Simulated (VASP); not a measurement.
Write the native input for VASP 6.6.1 that does the following.

```
Task                   : single point
Functional             : LDA
Potentials or basis    : VASP PAW LDA potentials, release 64 (Mo_sv)
Cutoff                 : 500 eV
k mesh                 : 18 × 18 × 18
Occupations            : gaussian, width 0.1 eV
Spin                   : no spin polarisation
Dipole correction      : no
Further INCAR settings : ALGO = Normal; EDIFF = 1e-06; NBANDS = 13
```

The structure of Mo lies in POSCAR:

```
Mo
1.0
   -1.5400415816      1.5400415816      1.5400415816
    1.5400415816     -1.5400415816      1.5400415816
    1.5400415816      1.5400415816     -1.5400415816
Mo
1
Direct
    0.0000000000      0.0000000000      0.0000000000
```

One way to write it, as run:

INCAR

```
SYSTEM = Mo
PREC = Accurate
ENCUT = 500
EDIFF = 1E-6
ISMEAR = 0
SIGMA = 0.1
LREAL = .FALSE.
LASPH = .TRUE.
NELM = 120
ALGO = Normal
ISIF = 2
LWAVE = .FALSE.
LCHARG = .TRUE.
LELF = .TRUE.
LVHAR = .TRUE.
NBANDS = 13
GGA_COMPAT = .FALSE.
```

KPOINTS

```
Automatic mesh
0
G
  18 18 18
  0 0 0
```

Potentials or basis: VASP PAW LDA potentials, release 64 (Mo_sv).

Command:

```console
$ cat potpaw_LDA.64/Mo_sv/POTCAR > POTCAR
$ mpirun -np 1 vasp_std > vasp.out
```

Results of the run:

The pressure is 10.9 GPa and the band gap on the k mesh is zero (bands 7 and 8 overlap by 5.92 eV).

Caveat: the cell stands under pressure.

Run time: 18 s on 1 thread of Intel Xeon 8481C, with other jobs on the host, peak memory 0.14 GiB.
